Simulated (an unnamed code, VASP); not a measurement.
**K3H in VASP and in the unnamed code**

```
K H
1.0
     6.96960    0.00000    0.00000
    -3.48480    6.03585    0.00000
     0.00000    0.00000    5.59418
K H
6 2
Cartesian
  3.4848 4.0199 1.3985
  -1.7389 5.0279 4.1956
  1.7459 1.0080 1.3985
  0.0000 2.0160 4.1956
  5.2237 1.0080 1.3985
  1.7389 5.0279 4.1956
  0.0000 4.0239 1.3985
  3.4848 2.0120 4.1956
```

Alike in both runs: task relaxation of cell and atoms; functional PBE; k mesh 3 × 3 × 4; occupations gaussian, width 0.1 eV; no spin polarisation.

|  | VASP | unnamed code |
| --- | --- | --- |
| version | VASP 6.6.1 | unnamed code |
| potentials or method | VASP PAW PBE potentials, release 64 (K_sv, H) | scalar-relativistic, plane waves, PAW |
| plane-wave cutoff (eV) | 600 | 420 |
| valence electrons in the cell | 56 | 56 |

```tsv
	VASP	unnamed code	unnamed code less VASP
gap on the k mesh at the Fermi level, each at its own relaxed structure (eV)	none	none	-
relaxed volume (Å³/atom)	48.40	45.83	-2.566
relaxed length of the cell vector where the two differ most in proportion (Å)	6.675	6.488	-0.1870
```

A gap of «none» marks a metal or a gap that the smearing closes. One of these differences is far larger than is usual between the two programs; its cause wasn't traced.

Noted on VASP's run: the volume moved by over 15 %.

How long it took:

- unnamed code: 18 s of wall time on 1 thread of an Intel Xeon 6975P-C (Granite Rapids), started by `dft run input.yaml --threads 1 --pin off --max-ram 2560MiB --backend cpu --events-out ev --progress --plain --runs-dir out`.

Each time is that of a single run on a shared host, so it is rough. The unnamed code's time covers its whole relaxation, of 6 steps. The unnamed code was a development build.
